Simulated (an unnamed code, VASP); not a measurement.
**Two plane-wave programs on WS2**

File POSCAR:

```
WS2
1.0
    3.1803123180      0.0000000000      0.0000000000
   -1.5901561590      2.7542312593      0.0000000000
    0.0000000000      0.0000000000     30.8325707176
W S
1 2
Direct
    0.3333333333      0.6666666667      0.2918991116
    0.6666666667      0.3333333333      0.3424814092
    0.6666666667      0.3333333333      0.2413168140
```

The input INCAR.step1:

```
PREC     = Accurate       # precision mode
ENCUT    = 520            # plane-wave cutoff, eV
ISMEAR   = 0              # smearing method
SIGMA    = 0.01           # smearing width, eV
LREAL    = False          # projectors in reciprocal space
LASPH    = True           # aspherical terms in the spheres
NELM     = 80             # most SCF steps
LDIPOL   = True         
IDIPOL   = 3            
DIPOL    = 0.5 0.5 0.292
NBANDS   = 20             # bands
GGA      = PE             # functional
ALGO     = Normal         # electronic algorithm
EDIFF    = 1E-4           # SCF threshold, eV
LWAVE    = True           # write WAVECAR
LCHARG   = False          # write CHGCAR
```

File INCAR.step2:

```
PREC     = Accurate       # precision mode
ENCUT    = 520            # plane-wave cutoff, eV
EDIFF    = 1E-7           # SCF threshold, eV
ISMEAR   = 0              # smearing method
SIGMA    = 0.01           # smearing width, eV
LREAL    = False          # projectors in reciprocal space
LASPH    = True           # aspherical terms in the spheres
NELM     = 80             # most SCF steps
ALGO     = Normal         # electronic algorithm
ISIF     = 2              # what is computed and relaxed
LWAVE    = False          # write WAVECAR
LCHARG   = False          # write CHGCAR
LDIPOL   = True         
IDIPOL   = 3            
DIPOL    = 0.5 0.5 0.292
METAGGA  = R2SCAN         # meta-GGA
LMIXTAU  = True         
NBANDS   = 20             # bands
ISTART   = 1
```

File KPOINTS:

```
Automatic mesh
0
Gamma
  9 9 1
```

Input for the unnamed code:

```yaml
crystal:
  lattice:
    - [3.180312318, 0.0, 0.0]
    - [-1.590156159, 2.7542312593, 0.0]
    - [0.0, 0.0, 30.8325707176]
  atoms:
    - { symbol: W, position: [0.3333333333, 0.6666666667, 0.2918991116] }
    - { symbol: S, position: [0.6666666667, 0.3333333333, 0.3424814092] }
    - { symbol: S, position: [0.6666666667, 0.3333333333, 0.241316814] }
  periodic: [true, true, false]
kpoints:
  mp_grid: { grid: [9, 9, 1] }
hamiltonian:
  xc: r2scan
scf:
  occupations: { method: fixed }
output:
  optics:
    e_range: [0, 14]
    de: 0.05
    sigma: 0.1
    bands: { spectra_wanted_up_to: 14 }
```

Alike in both runs: task single point; functional r2SCAN; k mesh 9 × 9 × 1; no spin polarisation.

|  | VASP | unnamed code |
| --- | --- | --- |
| version | VASP 6.6.1 | unnamed code |
| potentials or method | VASP PAW PBE potentials, release 64 (W_sv, S) | plane waves, PAW |
| plane-wave cutoff (eV) | 520 | 500 |
| occupations | gaussian, width 0.01 eV | fixed |
| valence electrons in the cell | 26 | 26 |

|  | VASP | unnamed code | unnamed code less VASP |
| --- | --- | --- | --- |
| gap on the k mesh at the Fermi level (eV) | 1.92 | 1.90 | -0.015 |

VASP's potentials were made for PBE, not for r2SCAN.

Spin-orbit coupling is off throughout.

Cost of the runs:

|  | unnamed code | VASP |
| --- | --- | --- |
| wall time | 26 s | not given |
| run on | 4 threads | 1 core |
| processor | AMD EPYC 7R13 (Zen 3) | Intel Xeon Platinum 8488C (Sapphire Rapids) |
| launch command | `dft run input.yaml --threads 4 --pin off --max-ram 5529MiB --backend cpu --events-out ev --progress --plain --runs-dir out` | `mpirun -np 1 vasp_std > vasp.out` |

Each run was timed once on a host shared with other jobs, which can slow it. A run may also have computed things that aren't shown. The unnamed code was a development build. These times show the scale of the cost.
